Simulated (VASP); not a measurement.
# Tc (P6_3/mmc) in VASP: a series of runs

Runs on Tc. Level: LDA. Tasks: single point, relaxation of cell and atoms.

All numbers are computed with VASP 6.6.1; they aren't measurements. Logs are shortened: lines on timing, memory, paths and dates and some standing lists are left out, and cuts for length are marked.

## (1) The cell of the first run

Symmetry: P6_3/mmc, No. 194, hexagonal system. Conventional cell: a = 2.708 Å, b = 2.708 Å, c = 4.335 Å, α = 90.00°, β = 90.00°, γ = 120.00°. Tc (site symmetry -6m2) has 12 Tc at 2.67 to 2.71 Å within 3.5 Å.

## (2) Single point, LDA

INCAR

```
PREC = Accurate
ENCUT = 500
EDIFF = 1E-6
ISMEAR = 1
SIGMA = 0.05
LREAL = False
LASPH = True
NELM = 120
ALGO = Normal
ISIF = 2
LWAVE = False
LCHARG = True
GGA = CA
LELF = True
LVHAR = True
NBANDS = 20
GGA_COMPAT = False
```

KPOINTS

```
Automatic mesh
0
Gamma
  10 10 6
```

POSCAR

```
Tc
1.0
    2.7083949007      0.0000000000      0.0000000000
   -1.3541974503      2.3455387875      0.0000000000
    0.0000000000      0.0000000000      4.3349860034
Tc
2
Direct
    0.3333333333      0.6666666667      0.2500000000
    0.6666666667      0.3333333333      0.7500000000
```

Potentials or basis: VASP PAW LDA potentials, release 64 (Tc_pv).

Launch:

```console
> cat potpaw_LDA.64/Tc_pv/POTCAR > POTCAR
> mpirun -np 1 vasp_std > vasp.out
```

OUTCAR:

```text
PREC = Accurate
   ENCUT = 500
   EDIFF = 1E-6
   ISMEAR = 1
   LREAL = False
   LASPH = True
   NELM = 120
   ISIF = 2
   GGA = CA

 ion  position               nearest neighbor table
   1  0.333  0.667  0.250-   2 2.67   2 2.67   2 2.67   2 2.67   2 2.67   2 2.67
   2  0.667  0.333  0.750-   1 2.67   1 2.67   1 2.67   1 2.67   1 2.67   1 2.67

  LATTYP: Found a hexagonal cell.
 ALAT       =     2.7083949007
 C/A-ratio  =     1.6005738315

  Lattice vectors:

 A1 = (   2.7083949007,   0.0000000000,   0.0000000000)
 A2 = (  -1.3541974503,   2.3455387875,   0.0000000000)
 A3 = (   0.0000000000,   0.0000000000,   4.3349860034)

Analysis of symmetry for initial positions (statically):
=====================================================================
 Subroutine PRICEL returns:
 Original cell was already a primitive cell.

 Routine SETGRP: Setting up the symmetry group for a
 hexagonal supercell.

 Subroutine GETGRP returns: Found 24 space group operations
 (whereof 12 operations were pure point group operations)
 out of a pool of 24 trial point group operations.

The static configuration has the point symmetry D_3d.
 The point group associated with its full space group is D_6h.

Analysis of symmetry for dynamics (positions and initial velocities):
=====================================================================
 Subroutine PRICEL returns:
 Original cell was already a primitive cell.

 Routine SETGRP: Setting up the symmetry group for a
 hexagonal supercell.

 Subroutine GETGRP returns: Found 24 space group operations
 (whereof 12 operations were pure point group operations)
 out of a pool of 24 trial point group operations.

The dynamic configuration has the point symmetry D_3d.
 The point group associated with its full space group is D_6h.

 Subroutine INISYM returns: Found 24 space group operations
 (whereof 12 operations are pure point group operations),
 and found     1 'primitive' translations

----------------------------------------------------------------------------------------

                                     Primitive cell

  volume of cell :      27.5386

  direct lattice vectors                    reciprocal lattice vectors
     2.708394901  0.000000000  0.000000000     0.369222376  0.213170638  0.000000000
    -1.354197450  2.345538788  0.000000000     0.000000000  0.426341276  0.000000000
     0.000000000  0.000000000  4.334986003     0.000000000  0.000000000  0.230681252

  length of vectors
     2.708394901  2.708394901  4.334986003     0.426341276  0.426341276  0.230681252

  position of ions in fractional coordinates (direct lattice)
     0.333333333  0.666666667  0.250000000
     0.666666667  0.333333333  0.750000000

  ion indices of the primitive-cell ions
   primitive index   ion index
                 1           1
                 2           2

----------------------------------------------------------------------------------------

 KPOINTS: Automatic mesh

Automatic generation of k-mesh.
 Grid dimensions read from file:
 generate k-points for:   10   10    6

 Generating k-lattice:

  Cartesian coordinates                     Fractional coordinates (reciprocal lattice)
     0.036922238  0.021317064  0.000000000     0.100000000 -0.000000000  0.000000000
     0.000000000  0.042634128  0.000000000     0.000000000  0.100000000  0.000000000
     0.000000000  0.000000000  0.038446875     0.000000000  0.000000000  0.166666667

  Length of vectors
     0.042634128  0.042634128  0.038446875

  Shift w.r.t. Gamma in fractional coordinates (k-lattice)
     0.000000000  0.000000000  0.000000000

 Subroutine IBZKPT returns following result:
 ===========================================

 Found     56 irreducible k-points:

 Following reciprocal coordinates:
            Coordinates               Weight
  0.000000  0.000000  0.000000      1.000000
  0.100000  0.000000  0.000000      6.000000
  0.200000  0.000000  0.000000      6.000000
  0.300000  0.000000  0.000000      6.000000
  0.400000  0.000000  0.000000      6.000000
  0.500000  0.000000  0.000000      3.000000
[... 16 lines left out ...]
  0.300000  0.100000  0.166667     24.000000
  0.400000  0.100000  0.166667     24.000000
 [... further k-points ...]
   k-points           NKPTS =     56   k-points in BZ     NKDIM =     56   number of bands    NBANDS=     20
   number of dos      NEDOS =    301   number of ions     NIONS =      2
   total plane-waves  NPLWV =  12800
   dimension x,y,z NGX =    20 NGY =   20 NGZ =   32
   dimension x,y,z NGXF=    40 NGYF=   40 NGZF=   64
   ions per type =               2
   NGX,Y,Z   is equivalent  to a cutoff of  12.28, 12.28, 12.27 a.u.
   NGXF,Y,Z  is equivalent  to a cutoff of  24.55, 24.55, 24.54 a.u.
 SYSTEM =  unknown system
   PREC   = accura    normal or accurate (medium, high low for compatibility)
   ISTART =      0    job   : 0-new  1-cont  2-samecut
   ICHARG =      2    charge: 1-file 2-atom 10-const
   ISPIN  =      1    spin polarized calculation?
   LNONCOLLINEAR =      F non collinear calculations
   LSORBIT =      F    spin-orbit coupling
   LASPH  =      T    aspherical Exc in radial PAW
   ENCUT  =  500.0 eV  36.75 Ry    6.06 a.u.   4.94  4.94  7.90*2*pi/ulx,y,z
   NELM   =    120;   NELMIN=  2; NELMDL= -5     # of ELM steps
   EDIFF  = 0.1E-05   stopping-criterion for ELM
   LREAL  =      F    real-space projection
   EDIFFG = 0.1E-04   stopping-criterion for IOM
   NSW    =      0    number of steps for IOM
   IBRION =     -1    ionic relax: 0-MD 1-quasi-New 2-CG
   NFREE  =      0    steps in history (QN), initial steepest desc. (CG)
   ISIF   =      2    stress and relaxation
   ISYM   =      2    0-nonsym 1-usesym 2-fastsym
   POTIM  = 0.5000    time-step for ionic-motion
   TEBEG  =    0.0;   TEEND  =   0.0 temperature during run
   PSTRESS=    0.0 pullay stress
   NELECT =      26.0000    total number of electrons
   NUPDOWN=      -1.0000    fix difference up-down
   EMIN   =  10.00;   EMAX   =-10.00  energy-range for DOS
   EFERMI =   0.00;   METHOD = LEGACY
   ISMEAR =     1;   SIGMA  =   0.05  broadening in eV -4-tet -1-fermi 0-gaus
   EFERMI_NEDOS =   21; number of points for ismear=-14 and -15
   IALGO  =     38    algorithm
   IMIX   =      4    mixing-type and parameters
     AMIX     =   0.40;   BMIX     =  1.00
     AMIX_MAG =   1.60;   BMIX_MAG =  1.00
  volume/ion in A,a.u.               =      13.77        92.92
  Fermi-wavevector in a.u.,A,eV,Ry     =   1.606023  3.034944 35.093655  2.579311
  Thomas-Fermi vector in A             =   2.702277
   LORBIT       =      0    0 simple, 1 ext, 2 COOP (PROOUT), +10 PAW based schemes
   GGA     = CA    functional components
   LHFCALC =     F    Hartree Fock is set to
   AEXX    =    0.0000 exact exchange contribution
   IVDW    =     0    specifies the selected vdW correction
   LEPSILON=     F    determine dielectric tensor
   LRPA    =     F    only Hartree local field effects (RPA)
 non-spin polarized calculation
 Methfessel and Paxton  Order N= 1 SIGMA  =   0.05
  energy-cutoff  :      500.00
  volume of cell :       27.54
 maximum number of plane-waves:       713
 NGX is ok and might be reduce to    20

 number of electron      26.0000008 magnetization

 Free energy of the ion-electron system (eV)
  ---------------------------------------------------
  ext. energy  EPLUGINS =         0.00000000
  ---------------------------------------------------
  free energy    TOTEN  =       -23.46593062 eV

  energy without entropy =      -23.46595311  energy(sigma->0) =      -23.46593812

 E-fermi :  13.1961     XC(G=0): -14.2512

 val. band max:       13.1666428425   @ k =   0.5000   0.0000   0.3333
 cond. band min:      13.1971937011   @ k =   0.3000   0.1000   0.5000
 fundamental gap:      0.0305508586
 Fermi energy:        13.1961311524

 k-point     1 :       0.0000    0.0000    0.0000
  band No.  band energies     occupation
      1     -26.2204      2.00000
      2     -24.9300      2.00000
      3     -24.9300      2.00000
      4     -24.7151      2.00000
      5     -24.7151      2.00000
      6     -24.6840      2.00000
[... 12 lines left out ...]
     19      24.7655      0.00000
     20      27.5227      0.00000

 k-point     2 :       0.1000    0.0000    0.0000
  band No.  band energies     occupation
      1     -26.1741      2.00000
      2     -25.0345      2.00000
      3     -24.9639      2.00000
      4     -24.8232      2.00000
      5     -24.7295      2.00000
      6     -24.7041      2.00000
[... 12 lines left out ...]
     19      24.7154      0.00000
     20      28.3030      0.00000

 k-point     3 :       0.2000    0.0000    0.0000
  band No.  band energies     occupation
      1     -26.0441      2.00000
      2     -25.3073      2.00000
      3     -25.0958      2.00000
      4     -25.0487      2.00000
      5     -24.7701      2.00000
      6     -24.7647      2.00000
[... 12 lines left out ...]
     19      24.4632      0.00000
     20      29.4020      0.00000

 k-point     4 :       0.3000    0.0000    0.0000
  band No.  band energies     occupation
      1     -25.8570      2.00000
      2     -25.6416      2.00000
      3     -25.4147      2.00000
      4     -25.1478      2.00000
      5     -24.8654      2.00000
      6     -24.8240      2.00000
[... 12 lines left out ...]
     19      24.0797      0.00000
     20      27.0065      0.00000

 k-point     5 :       0.4000    0.0000    0.0000
  band No.  band energies     occupation
      1     -25.9087      2.00000
      2     -25.6615      2.00000
      3     -25.6607      2.00000
      4     -25.2249      2.00000
      5     -24.9906      2.00000
      6     -24.8694      2.00000
[... 12 lines left out ...]
     19      24.8213      0.00000
     20      25.1358      0.00000
[... 353 lines left out ...]
      6     -24.7744      2.00000
[... 12 lines left out ...]
     19      25.8272      0.00000
     20      28.9578      0.00000

 k-point    22 :       0.2000    0.1000    0.1667
  band No.  band energies     occupation
      1     -25.9096      2.00000
      2     -25.4391      2.00000
      3     -25.3618      2.00000
      4     -25.0983      2.00000
      5     -24.8725      2.00000
      6     -24.8286      2.00000
[... 12 lines left out ...]
     19      25.7903      0.00000
     20      28.7097      0.00000

 k-point    23 :       0.3000    0.1000    0.1667
  band No.  band energies     occupation
      1     -25.9006      2.00000
      2     -25.6727      2.00000
      3     -25.4979      2.00000
      4     -25.2129      2.00000
      5     -24.9616      2.00000
      6     -24.9011      2.00000
[... 12 lines left out ...]
     19      25.4578      0.00000
     20      26.7844      0.00000

 k-point    24 :       0.4000    0.1000    0.1667
  band No.  band energies     occupation
      1     -26.0173      2.00000
      2     -25.7895      2.00000
      3     -25.4605      2.00000
      4     -25.2626      2.00000
      5     -25.0498      2.00000
      6     -24.9524      2.00000
[... 12 lines left out ...]
     19      24.8839      0.00000
     20      26.3964      0.00000

 [... further k-points ...]
[... 5 lines left out ...]
  --------------------------------------------------------------------------------------
  -------------------------------------------------------------------------------------
  Total       -0.0015136     -0.0015136     -0.0282173     -0.0000000      0.0000000      0.0000000
  in kB       -0.0880615     -0.0880615     -1.6416644     -0.0000000      0.0000000      0.0000000
  external PRESSURE =      -0.6059291 kB  Pullay stress =       0.0000000 kB

 VOLUME and BASIS-vectors are now :
 -----------------------------------------------------------------------------
  energy-cutoff  :      500.00
  volume of cell :       27.54
      direct lattice vectors                 reciprocal lattice vectors
     2.708394901  0.000000000  0.000000000     0.369222376  0.213170638  0.000000000
    -1.354197450  2.345538788  0.000000000     0.000000000  0.426341276  0.000000000
     0.000000000  0.000000000  4.334986003     0.000000000  0.000000000  0.230681252

 POSITION                                       TOTAL-FORCE (eV/Angst)
 -----------------------------------------------------------------------------------
     -0.00000      1.56369      1.08375        -0.000000      0.000000      0.000000
      1.35420      0.78185      3.25124         0.000000     -0.000000      0.000000
 -----------------------------------------------------------------------------------
    total drift:                                0.000000     -0.000000      0.000000

  FREE ENERGIE OF THE ION-ELECTRON SYSTEM (eV)
  ---------------------------------------------------
  free  energy   TOTEN  =       -23.4659306163 eV

  energy  without entropy=      -23.4659531134  energy(sigma->0) =      -23.46593812
```

Run time: 20 s. Hardware: 1 thread of Intel Xeon 8481C, shared host; peak memory 0.14 GiB.

What came out:

- Free energy: -23.4659 eV
- Pressure: -0.1 GPa
- Band gap on the k mesh: zero (bands 13 and 14 overlap by 3.33 eV)

Stress tensor (GPa, compression positive):
```
-0.01  0.00  0.00
 0.00 -0.01  0.00
 0.00  0.00 -0.16
```

## (3) Relaxation of cell and atoms, LDA

INCAR

```
SYSTEM = Tc
PREC = Accurate ; ENCUT = 500
EDIFF = 1E-7 ; ISMEAR = 1
SIGMA = 0.05 ; LREAL = .FALSE.
LASPH = .TRUE. ; NELM = 120
ALGO = Normal ; ISIF = 3
LWAVE = .FALSE. ; LCHARG = .FALSE.
IBRION = 2 ; NSW = 50
EDIFFG = -0.01 ; GGA_COMPAT = .FALSE.
NELMIN = 4
```

KPOINTS

```
regular mesh
0
G
  10 10 3
  0 0 0
```

POSCAR

```
Tc
1.0
    2.7393552900      0.0000000000      0.0000000000
   -1.3696776500      2.3723512700      0.0000000000
    0.0000000000      0.0000000000      8.7696844400
Tc
4
Direct
    0.0000000000      0.0000000000      0.0000000000
    0.3333333323      0.6666666695      0.2500000000
    0.0000000000      0.0000000000      0.5000000000
    0.6666666713      0.3333333305      0.7500000000
```

Potentials or basis: VASP PAW LDA potentials, release 64 (Tc_pv).

Launch:

```console
> cat potpaw_LDA.64/Tc_pv/POTCAR > POTCAR
> mpirun -np 1 vasp_std > vasp.out
```

OUTCAR:

```text
SYSTEM = Tc
   PREC = Accurate
   ENCUT = 500
   EDIFF = 1E-7
   ISMEAR = 1
   LREAL = .FALSE.
   LASPH = .TRUE.
   NELM = 120
   ISIF = 3
   IBRION = 2
   NSW = 50
   EDIFFG = -0.01
   NELMIN = 4

 ion  position               nearest neighbor table
   1  0.000  0.000  0.000-   4 2.70   2 2.70   2 2.70   4 2.70   2 2.70   4 2.70
   2  0.333  0.667  0.250-   1 2.70   3 2.70   1 2.70   3 2.70   1 2.70   3 2.70
   3  0.000  0.000  0.500-   4 2.70   2 2.70   2 2.70   4 2.70   2 2.70   4 2.70
   4  0.667  0.333  0.750-   1 2.70   3 2.70   1 2.70   3 2.70   1 2.70   3 2.70

  LATTYP: Found a hexagonal cell.
 ALAT       =     2.7393552900
 C/A-ratio  =     3.2013680270

  Lattice vectors:

 A1 = (   2.7393552900,   0.0000000000,   0.0000000000)
 A2 = (  -1.3696776500,   2.3723512700,   0.0000000000)
 A3 = (   0.0000000000,   0.0000000000,   8.7696844400)

[... 492 lines left out ...]
  free energy    TOTEN  =       -46.91055028 eV

  energy without entropy =      -46.90862220  energy(sigma->0) =      -46.90990759

 E-fermi :  13.1887     XC(G=0): -14.2452

 val. band max:       13.1857643966   @ k =   0.3000   0.2000   0.0000
 cond. band min:      13.1915878048   @ k =   0.3000   0.1000   0.0000
 fundamental gap:      0.0058234082
 Fermi energy:        13.1887293349

 k-point     1 :       0.0000    0.0000    0.0000
  band No.  band energies     occupation
      1     -26.2647      2.00000
      2     -25.5839      2.00000
      3     -25.4840      2.00000
      4     -24.9617      2.00000
      5     -24.9617      2.00000
      6     -24.8662      2.00000
[... 805 lines left out ...]
     30      16.0403      0.00000
     31      16.3073      0.00000

 [... further k-points ...]

------------------------ aborting loop because EDIFF is reached ----------------------------------------

  FORCE on cell =-STRESS in cart. coord.  units (eV):
  Direction    XX          YY          ZZ          XY          YZ          ZX
  --------------------------------------------------------------------------------------
  -------------------------------------------------------------------------------------
  Total       -0.0023510     -0.0023510     -0.0050961      0.0000000     -0.0000000      0.0000000
  in kB       -0.0682854     -0.0682854     -0.1480186      0.0000000     -0.0000000      0.0000000
  external PRESSURE =      -0.0948632 kB  Pullay stress =       0.0000000 kB
[... 19 lines left out ...]
  FREE ENERGIE OF THE ION-ELECTRON SYSTEM (eV)
  ---------------------------------------------------
  free  energy   TOTEN  =       -46.9105502771 eV

  energy  without entropy=      -46.9086222020  energy(sigma->0) =      -46.90990759

 reached required accuracy - stopping structural energy minimisation
```

CONTCAR:

```text
Tc
   1.00000000000000
     2.7054168054448384    0.0000000000714142   -0.0000000000000000
    -1.3527084075986269    2.3429596802155790    0.0000000000000000
    -0.0000000000000000    0.0000000000000000    8.7023106340802947
  Tc
     4
Direct
     0.0000000000000000    0.0000000000000000    0.0000000000000000
     0.3333333323000005    0.6666666695000032    0.2500000000000000
     0.0000000000000000    0.0000000000000000    0.5000000000000000
     0.6666666712999998    0.3333333304999968    0.7500000000000000

  0.00000000E+00  0.00000000E+00  0.00000000E+00
  0.00000000E+00  0.00000000E+00  0.00000000E+00
  0.00000000E+00  0.00000000E+00  0.00000000E+00
  0.00000000E+00  0.00000000E+00  0.00000000E+00
```

Wall time 4.9 min (1 thread of Intel Xeon 8481C, shared host); peak memory 0.17 GiB.

Results:

```yaml
Free_energy: -46.9106 eV
Relaxed_volume: 13.79 Å³/atom
Relaxed_cell: a = 2.705 Å, b = 2.705 Å, c = 8.702 Å, α = 90.00°, β = 90.00°, γ = 120.00°
Space_group_after_relaxing_to_0.1_Å: P6_3/mmc (No. 194)
Energy_gained_by_relaxing: 15.8 meV/atom
Ionic_steps: 9
Pressure_after_relaxing: 0.0 GPa
Band_gap_on_the_k_mesh: zero (bands 26 and 27 overlap by 3.41 eV)
```

Step by step:
| step | energy change (eV) | largest force (eV/Å) | pressure (GPa) | volume (Å³) |
| --- | --- | --- | --- | --- |
| 1 | 0.0000 | 0.0000 | -10.58 | 56.99 |
| 2 | 0.6822 | 0.0000 | 47.03 | 49.58 |
| 3 | -0.0625 | 0.0000 | -0.50 | 55.24 |
| 4 | -0.0626 | 0.0000 | -0.04 | 55.17 |
| 5 | -0.0626 | 0.0000 | 0.18 | 55.13 |
| 6 | -0.0630 | 0.0000 | 0.17 | 55.13 |
| 7 | -0.0631 | 0.0000 | 0.18 | 55.13 |
| 8 | -0.0631 | 0.0000 | -0.42 | 55.23 |
| 9 | -0.0632 | 0.0000 | -0.01 | 55.16 |

Final structure:
```
CELL_PARAMETERS angstrom
2.70542 0.00000 0.00000
-1.35271 2.34296 0.00000
0.00000 0.00000 8.70231
ATOMIC_POSITIONS crystal
Tc 0.00000 0.00000 0.00000
Tc 0.33333 0.66667 0.25000
Tc 0.00000 0.00000 0.50000
Tc 0.66667 0.33333 0.75000
```

Levels at points of the mesh, in eV from the Fermi level:
| k point | band 24 | band 25 | band 26 | band 27 | band 28 | band 29 |
| --- | --- | --- | --- | --- | --- | --- |
| (0.00, 0.00, 0.00) | -1.31 | -1.31 | -1.18 | -1.18 | 0.31 | 0.31 |
| (0.50, 0.00, 0.00) | 0.08 | 0.10 | 2.23 | 3.13 | 3.14 | 3.28 |

The gap in the log of VASP goes by the Fermi energy; the results here count the filled bands.